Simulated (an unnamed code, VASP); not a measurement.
Al in VASP and in the unnamed code

INCAR

```
SYSTEM = Al
ALGO = Normal ; EDIFF = 1E-7
EDIFFG = -0.05 ; ENCUT = 500
GGA = PE ; GGA_COMPAT = .FALSE.
IBRION = 2 ; ISIF = 3
ISMEAR = 0 ; IVDW = 12
LASPH = .TRUE. ; LCHARG = .FALSE.
LREAL = .FALSE. ; LWAVE = .FALSE.
NELM = 120 ; NELMIN = 4
NSW = 80 ; PREC = Accurate
SIGMA = 0.1
```

Contents of KPOINTS:

```
k-points
0
G
  8 8 8
  0 0 0
```

File POSCAR:

```
Al
1.0
    0.0000000000      2.1676201200      2.1676201200
    2.1676201200      0.0000000000      2.1676201200
    2.1676201200      2.1676201200      0.0000000000
Al
1
Direct
    0.0000000000      0.0000000000      0.0000000000
```

Input for the unnamed code:

```yaml
crystal:
  lattice:
    - [0.0, 2.16762012, 2.16762012]
    - [2.16762012, 0.0, 2.16762012]
    - [2.16762012, 2.16762012, 0.0]
  atoms:
    - { symbol: Al, position: [0.0, 0.0, 0.0] }
basis:
  ecutwfc: 420
kpoints:
  mp_grid: { grid: [8, 8, 8] }
hamiltonian:
  xc: pbe
  dispersion: d3bj
scf:
  occupations: { method: gaussian, width: 0.1 }
output:
  forces: true
  stress: true
  eigenvalues: true
relax:
  adjacent_minimum: "off"
  f_tol: 0.05
  max_steps: 60
  cell: { stress_tol: 0.5 }
```

Alike in both runs: task relaxation of cell and atoms; functional PBE; dispersion D3(BJ); k mesh 8 × 8 × 8; occupations gaussian, width 0.1 eV; no spin polarisation.

```csv
,VASP,unnamed code
version,VASP 6.6.1,unnamed code
potentials or method,"VASP PAW PBE potentials, release 64 (Al), cutoff 500 eV","scalar-relativistic, plane waves, PAW"
valence electrons in the cell,3,3
```

|  | VASP | unnamed code | unnamed code less VASP |
| --- | --- | --- | --- |
| gap on the k mesh at the Fermi level, each at its own relaxed structure (eV) | none | none | - |
| relaxed volume (Å³/atom) | 15.85 | 15.85 | 0.000 |
| relaxed cell length with the largest relative difference (Å) | 2.820 | 2.820 | 0.0000 |

A gap of «none» marks a metal or a gap that the smearing closes.

Noted on VASP's run: the volume moved by over 15 %.

How long it took:

- unnamed code: 2.6 s of wall time on 1 thread of an Intel Xeon Platinum 8259CL (Skylake/Cascade Lake), started by `dft run input.yaml --threads 1 --pin off --max-ram 2560MiB --backend cpu --events-out ev --progress --plain --runs-dir out`.

Each run was timed once on a host shared with other jobs, which can slow it. The unnamed code's time covers its whole relaxation, of 5 steps. The unnamed code was a development build. These times show the scale of the cost.
